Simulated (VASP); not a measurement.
# Al16CN16 (a cell with a defect) in VASP: single point with PBE

Aim: the single point of Al16CN16 (a cell with a defect) with PBE.

Everything below comes from runs of VASP 6.6.1. Logs are shortened: lines on timing, memory, paths and dates and some standing lists are left out, and cuts for length are marked.

### Step 1. The cell of the first run

The cell holds a defect, 33 atoms: a = 6.260 Å, b = 6.260 Å, c = 10.035 Å, α = 90.00°, β = 90.00°, γ = 120.00°.

### Step 2. Single point, PBE

The input, INCAR:

```
SYSTEM = Al16CN16
PREC = Accurate
ENCUT = 520
EDIFF = 1E-6
ISMEAR = -1
SIGMA = 0.01
LREAL = Auto
LASPH = .TRUE.
NELM = 120
ALGO = Normal
ISIF = 2
LWAVE = .FALSE.
LCHARG = .FALSE.
GGA = PE
NBANDS = 88
GGA_COMPAT = .FALSE.
```

The input, KPOINTS:

```
regular mesh
0
G
  1 1 1
  0 0 0
```

The input, POSCAR:

```
Al16CN16
1.0
    6.2595139128      0.0000000578      0.0000000000
   -3.1297570064      5.4208980350      0.0000000000
    0.0000000000      0.0000000000     10.0348065929
Al N C
16 16 1
Direct
    0.3543772593      0.1693846136      0.2507944145
    0.1748240129      0.3283988831      0.5136747702
    0.3449437703      0.1613660375      0.7522765718
    0.1896394428      0.3388015367      0.9933022794
    0.3518884727      0.6696803876      0.2489844444
    0.1698320949      0.8302373260      0.4976186351
    0.3436058096      0.6698498836      0.7526502643
    0.1813674519      0.8351895158      1.0024875914
    0.8649003679      0.1712839742      0.2236770256
    0.6410905260      0.3277381975      0.5066225849
    0.8457651096      0.1658810534      0.7513046869
    0.6815312296      0.3364847020      0.9979413414
    0.8464987700      0.6662186175      0.2477886002
    0.6440081832      0.7980697308      0.5078507603
    0.8481092845      0.6668388369      0.7501541583
    0.6805588681      0.8316919253      0.9966982755
    0.3166250814      0.1650643246      0.4408369619
    0.2042746671      0.3435092785      0.1772179305
    0.3485382392      0.1656098790      0.9379956890
    0.1838282381      0.3342509035      0.6994652825
    0.3141681534      0.6403013787      0.4404873724
    0.1827252865      0.8333089694      0.1915513505
    0.3476696921      0.6741200814      0.9382409607
    0.1784931323      0.8311855521      0.6874902587
    0.6406753761      0.0665385502      0.4185259286
    0.6887628522      0.3373412639      0.1846177824
    0.8479584735      0.1693897125      0.9397355117
    0.6799454788      0.3307502400      0.6908023220
    0.8269468922      0.6573749244      0.4405684722
    0.6835981455      0.8287682796      0.1829603370
    0.8491290311      0.6698197779      0.9371197414
    0.6776226758      0.8302099515      0.6919083058
   -0.1165518225      0.1669648695      0.4145561856
```

Potentials or basis: VASP PAW PBE potentials, release 64 (Al, N, C).

Launch:

```
> cat potpaw_PBE.64/Al/POTCAR potpaw_PBE.64/N/POTCAR potpaw_PBE.64/C/POTCAR > POTCAR
> mpirun -np 1 vasp_gam > vasp.out
```

OUTCAR:

```text
SYSTEM = Al16CN16
   PREC = Accurate
   ENCUT = 520
   EDIFF = 1E-6
   ISMEAR = -1
   LREAL = Auto
   LASPH = .TRUE.
   NELM = 120
   ISIF = 2
   GGA = PE

 ion  position               nearest neighbor table
   1  0.354  0.169  0.251-  18 1.91  22 1.92  17 1.92  26 1.93  10 3.00   8 3.08   9 3.08   6 3.09
                            13 3.10  12 3.10   5 3.12   5 3.14   4 3.16  13 3.16   9 3.20   2 3.21
   2  0.175  0.328  0.514-  17 1.81  21 1.85  20 1.87  33 1.87  10 2.92  14 2.94  11 2.98   3 3.01
                             7 3.03   6 3.11   6 3.16   1 3.21   5 3.24  14 3.32  10 3.34   9 3.36
   3  0.345  0.161  0.752-  19 1.86  20 1.89  24 1.90  28 1.92  10 2.94   2 3.01   4 3.02  12 3.07
                             8 3.07   7 3.07  15 3.10  11 3.12   6 3.12  11 3.14  15 3.16   7 3.19
   4  0.190  0.339  0.993-  18 1.85  19 1.88  23 1.90  27 1.93   9 2.91   7 3.01   3 3.02  11 3.06
                            16 3.08  12 3.09   8 3.13   5 3.13   8 3.13   1 3.16  12 3.17  16 3.18
   5  0.352  0.670  0.249-  22 1.89  18 1.91  30 1.92  21 1.93  14 3.04   8 3.07   9 3.10  16 3.10
                            13 3.11   6 3.11   1 3.12   4 3.13   1 3.14  13 3.15   9 3.19   2 3.24
   6  0.170  0.830  0.498-  21 1.91  24 1.91  17 1.91  29 1.94  10 3.04  13 3.06  14 3.08  15 3.08
                             1 3.09   2 3.11   5 3.11   3 3.12   7 3.14   2 3.16  14 3.20  10 3.23
   7  0.344  0.670  0.753-  23 1.86  24 1.89  20 1.90  32 1.91  14 2.95   4 3.01   2 3.03  16 3.06
                             8 3.07   3 3.07  15 3.09  11 3.12  11 3.14   6 3.14  15 3.17   3 3.19
   8  0.181  0.835  0.002-  23 1.89  22 1.90  19 1.90  31 1.92  13 3.06   3 3.07   5 3.07   7 3.07
                             1 3.08  15 3.11  16 3.12  12 3.13   4 3.13  12 3.13   4 3.13  16 3.14
   9  0.865  0.171  0.224-  26 1.90  18 1.90  30 1.90  33 1.92  25 2.30   4 2.91  16 2.93  12 2.95
                             1 3.08   5 3.10  13 3.11  13 3.17   5 3.19   1 3.20   2 3.36
  10  0.641  0.328  0.507-  25 1.86  28 1.86  17 1.88  29 1.91  33 2.39   2 2.92  14 2.93   3 2.94
                             1 3.00   6 3.04  15 3.07  11 3.16  13 3.19   6 3.23  14 3.32   2 3.34
  11  0.846  0.166  0.751-  27 1.89  28 1.89  20 1.91  32 1.91   2 2.98  16 3.06   4 3.06  12 3.07
                             3 3.12   7 3.12  15 3.13  15 3.13   7 3.14   3 3.14  14 3.16  10 3.16
  12  0.682  0.336  0.998-  26 1.87  27 1.90  19 1.90  31 1.91   9 2.95  15 3.06   3 3.07  11 3.07
                            13 3.08   4 3.09   1 3.10  16 3.10   8 3.13   8 3.13  16 3.16   4 3.17
  13  0.846  0.666  0.248-  30 1.88  26 1.89  22 1.91  29 1.94   8 3.06   6 3.06  12 3.08  16 3.09
                             1 3.10   5 3.11   9 3.11   5 3.15   1 3.16   9 3.17  14 3.18  10 3.19
  14  0.644  0.798  0.508-  32 1.86  29 1.88  21 1.91  25 1.91  33 2.23  10 2.93   2 2.94   7 2.95
                             5 3.04  15 3.04   6 3.08  11 3.16  13 3.18   6 3.20   2 3.32  10 3.32
  15  0.848  0.667  0.750-  31 1.88  24 1.90  32 1.90  28 1.92  14 3.04  16 3.06  12 3.06  10 3.07
                             6 3.08   7 3.09   3 3.10   8 3.11  11 3.13  11 3.13   3 3.16   7 3.17
  16  0.681  0.832  0.997-  30 1.87  31 1.89  23 1.90  27 1.92   9 2.93   7 3.06  11 3.06  15 3.06
                             4 3.08  13 3.09   5 3.10  12 3.10   8 3.12   8 3.14  12 3.16   4 3.18
  17  0.317  0.165  0.441-   2 1.81  10 1.88   6 1.91   1 1.92
  18  0.204  0.344  0.177-   4 1.85   9 1.90   1 1.91   5 1.91
  19  0.349  0.166  0.938-   3 1.86   4 1.88  12 1.90   8 1.90
  20  0.184  0.334  0.699-   2 1.87   3 1.89   7 1.90  11 1.91
  21  0.314  0.640  0.440-   2 1.85   6 1.91  14 1.91   5 1.93
  22  0.183  0.833  0.192-   5 1.89   8 1.90  13 1.91   1 1.92
[... 8 lines left out ...]
  31  0.849  0.670  0.937-  15 1.88  16 1.89  12 1.91   8 1.92
  32  0.678  0.830  0.692-  14 1.86  15 1.90   7 1.91  11 1.91
  33  0.883  0.167  0.415-  25 1.32   2 1.87   9 1.92  14 2.23  10 2.39

  LATTYP: Found a hexagonal cell.
 ALAT       =     6.2595139128
 C/A-ratio  =     1.6031287306

  Lattice vectors:

 A1 = (   6.2595139128,   0.0000000578,   0.0000000000)
 A2 = (  -3.1297570064,   5.4208980350,   0.0000000000)
 A3 = (   0.0000000000,   0.0000000000,  10.0348065929)

Analysis of symmetry for initial positions (statically):
=====================================================================
 Subroutine PRICEL returns:
 Original cell was already a primitive cell.

 Routine SETGRP: Setting up the symmetry group for a
 hexagonal supercell.

 Subroutine GETGRP returns: Found  1 space group operations
 (whereof  1 operations were pure point group operations)
 out of a pool of 24 trial point group operations.

The static configuration has the point symmetry C_1 .

Analysis of symmetry for dynamics (positions and initial velocities):
=====================================================================
 Subroutine PRICEL returns:
 Original cell was already a primitive cell.

 Routine SETGRP: Setting up the symmetry group for a
 hexagonal supercell.

 Subroutine GETGRP returns: Found  1 space group operations
 (whereof  1 operations were pure point group operations)
 out of a pool of 24 trial point group operations.

[... 95 lines left out ...]
Automatic generation of k-mesh.
 Grid dimensions read from file:
 generate k-points for:    1    1    1

 Generating k-lattice:

  Cartesian coordinates                     Fractional coordinates (reciprocal lattice)
     0.159756813  0.092235641  0.000000000     1.000000000 -0.000000000  0.000000000
    -0.000000002  0.184471279  0.000000000     0.000000000  1.000000000  0.000000000
     0.000000000  0.000000000  0.099653141     0.000000000  0.000000000  1.000000000

  Length of vectors
     0.184471279  0.184471279  0.099653141

  Shift w.r.t. Gamma in fractional coordinates (k-lattice)
     0.000000000  0.000000000  0.000000000

 Subroutine IBZKPT returns following result:
 ===========================================

 Found      1 irreducible k-points:

 Following reciprocal coordinates:
            Coordinates               Weight
  0.000000  0.000000  0.000000      1.000000
   k-points           NKPTS =      1   k-points in BZ     NKDIM =      1   number of bands    NBANDS=     88
   number of dos      NEDOS =    301   number of ions     NIONS =     33
   total plane-waves  NPLWV = 184320
   dimension x,y,z NGX =    48 NGY =   48 NGZ =   80
   dimension x,y,z NGXF=    96 NGYF=   96 NGZF=  160
   ions per type =              16  16   1
   NGX,Y,Z   is equivalent  to a cutoff of  12.75, 12.75, 13.25 a.u.
   NGXF,Y,Z  is equivalent  to a cutoff of  25.50, 25.50, 26.51 a.u.
 SYSTEM =  Al16CN16
   PREC   = accura    normal or accurate (medium, high low for compatibility)
   ISTART =      0    job   : 0-new  1-cont  2-samecut
   ICHARG =      2    charge: 1-file 2-atom 10-const
   ISPIN  =      1    spin polarized calculation?
   LNONCOLLINEAR =      F non collinear calculations
   LSORBIT =      F    spin-orbit coupling
   LASPH  =      T    aspherical Exc in radial PAW
   ENCUT  =  520.0 eV  38.22 Ry    6.18 a.u.  11.64 11.64 18.66*2*pi/ulx,y,z
   NELM   =    120;   NELMIN=  2; NELMDL= -5     # of ELM steps
   EDIFF  = 0.1E-05   stopping-criterion for ELM
   LREAL  =      T    real-space projection
   EDIFFG = 0.1E-04   stopping-criterion for IOM
   NSW    =      0    number of steps for IOM
[... 5 lines left out ...]
   TEBEG  =    0.0;   TEEND  =   0.0 temperature during run
   PSTRESS=    0.0 pullay stress
   NELECT =     132.0000    total number of electrons
   NUPDOWN=      -1.0000    fix difference up-down
   EMIN   =  10.00;   EMAX   =-10.00  energy-range for DOS
   EFERMI =   0.00;   METHOD = LEGACY
   ISMEAR =    -1;   SIGMA  =   0.01  broadening in eV -4-tet -1-fermi 0-gaus
   EFERMI_NEDOS =   21; number of points for ismear=-14 and -15
   IALGO  =     38    algorithm
   IMIX   =      4    mixing-type and parameters
     AMIX     =   0.40;   BMIX     =  1.00
     AMIX_MAG =   1.60;   BMIX_MAG =  1.00
  volume/ion in A,a.u.               =      10.32        69.63
  Fermi-wavevector in a.u.,A,eV,Ry     =   1.193693  2.255752 19.386971  1.424902
  Thomas-Fermi vector in A             =   2.329701
   LORBIT       =      0    0 simple, 1 ext, 2 COOP (PROOUT), +10 PAW based schemes
   GGA     = PE    functional components
   LHFCALC =     F    Hartree Fock is set to
   AEXX    =    0.0000 exact exchange contribution
   IVDW    =     0    specifies the selected vdW correction
   LEPSILON=     F    determine dielectric tensor
   LRPA    =     F    only Hartree local field effects (RPA)
 non-spin polarized calculation
  energy-cutoff  :      520.00
  volume of cell :      340.50
 maximum number of plane-waves:      4582
 NGX is ok and might be reduce to    48

 number of electron     132.0000002 magnetization

 Free energy of the ion-electron system (eV)
  ---------------------------------------------------
  ext. energy  EPLUGINS =         0.00000000
  ---------------------------------------------------
  free energy    TOTEN  =      -231.13750728 eV

  energy without entropy =     -231.13749362  energy(sigma->0) =     -231.13750045

 E-fermi :   7.9678     XC(G=0): -10.9058

 val. band max:        7.8636653155   @ k =   0.0000   0.0000   0.0000
 cond. band min:       8.0720118443   @ k =   0.0000   0.0000   0.0000
 fundamental gap:      0.2083465288
 Fermi energy:         7.9678385857

 k-point     1 :       0.0000    0.0000    0.0000
  band No.  band energies     occupation
      1     -11.1443      2.00000
      2      -8.6969      2.00000
      3      -7.9220      2.00000
      4      -7.6734      2.00000
      5      -7.0006      2.00000
      6      -6.9520      2.00000
[... 70 lines left out ...]
     77      12.0404      0.00000
     78      12.2206      0.00000
 [bands above 78 left out]

------------------------ aborting loop because EDIFF is reached ----------------------------------------

  FORCE on cell =-STRESS in cart. coord.  units (eV):
  Direction    XX          YY          ZZ          XY          YZ          ZX
  --------------------------------------------------------------------------------------
  -------------------------------------------------------------------------------------
  Total       24.4063667     19.5592593      4.6230315      1.5842733     -0.9286859     -2.1332480
  in kB      114.8399140     92.0326932     21.7528706      7.4545227     -4.3697698    -10.0376272
  external PRESSURE =      76.2084926 kB  Pullay stress =       0.0000000 kB

 VOLUME and BASIS-vectors are now :
 -----------------------------------------------------------------------------
  energy-cutoff  :      520.00
  volume of cell :      340.50
      direct lattice vectors                 reciprocal lattice vectors
     6.259513913  0.000000058  0.000000000     0.159756813  0.092235641  0.000000000
    -3.129757006  5.420898035  0.000000000    -0.000000002  0.184471279  0.000000000
     0.000000000  0.000000000 10.034806593     0.000000000  0.000000000  0.099653141

 POSITION                                       TOTAL-FORCE (eV/Angst)
 -----------------------------------------------------------------------------------
      1.68810      0.91822      2.51667         0.048832     -0.011741     -0.347125
      0.06650      1.78022      5.15463         0.798651      0.983655      0.039471
      1.65414      0.87475      7.54895         0.032269     -0.094843     -0.407814
      0.12668      1.83661      9.96760        -0.061244      0.110743     -0.434469
      0.10671      3.63027      2.49851         0.138921     -0.176866     -0.127376
     -1.53537      4.50063      4.99351         0.317395     -0.014451     -0.404435
[... 25 lines left out ...]
      1.64323      4.50048      6.94317        -0.049156      0.145415      0.378079
      5.00740      0.90510      4.15999        -2.028851     -0.817314      0.156697
 -----------------------------------------------------------------------------------
    total drift:                               -0.015912      0.001115      0.000151

  FREE ENERGIE OF THE ION-ELECTRON SYSTEM (eV)
  ---------------------------------------------------
  free  energy   TOTEN  =      -231.1375072817 eV

  energy  without entropy=     -231.1374936225  energy(sigma->0) =     -231.13750045
```

Run time: 66 s. Hardware: 1 thread of Intel Xeon 8481C, shared host; peak memory 0.42 GiB.

What came out:

* Free energy: -231.1375 eV
* Pressure: 7.6 GPa
* Largest force: 2.193 eV/Å

Forces on the atoms (eV/Å):
```
Al   0.049 -0.012 -0.347
Al   0.799  0.984  0.039
Al   0.032 -0.095 -0.408
Al  -0.061  0.111 -0.434
Al   0.139 -0.177 -0.127
Al   0.317 -0.014 -0.404
Al   0.069 -0.091 -0.459
Al  -0.088  0.042 -0.615
Al  -0.033 -0.021 -0.983
Al  -0.446 -0.010 -0.220
Al   0.197 -0.047 -0.309
Al  -0.147  0.091 -0.477
Al   0.128 -0.083 -0.593
Al  -0.879 -0.294 -0.377
Al   0.142 -0.002 -0.352
Al  -0.118 -0.009 -0.473
N    0.346 -0.002  0.316
N   -0.248 -0.012 -0.020
N    0.317 -0.115  0.418
N   -0.219 -0.026  0.768
N    0.442 -0.254  0.607
N   -0.352  0.071  0.719
N    0.141  0.009  0.366
N   -0.278  0.111  0.356
N    0.837  0.043 -0.106
N    0.042  0.125  0.454
N    0.208 -0.115  0.587
N   -0.127  0.103  0.327
N    0.695  0.231  0.439
N    0.074  0.270  0.446
N    0.103 -0.139  0.327
N   -0.049  0.145  0.378
C   -2.029 -0.817  0.157
```

Caveat: the k points lie up to 1.16 Å⁻¹ apart, too coarse for converged energies, forces and pressures.
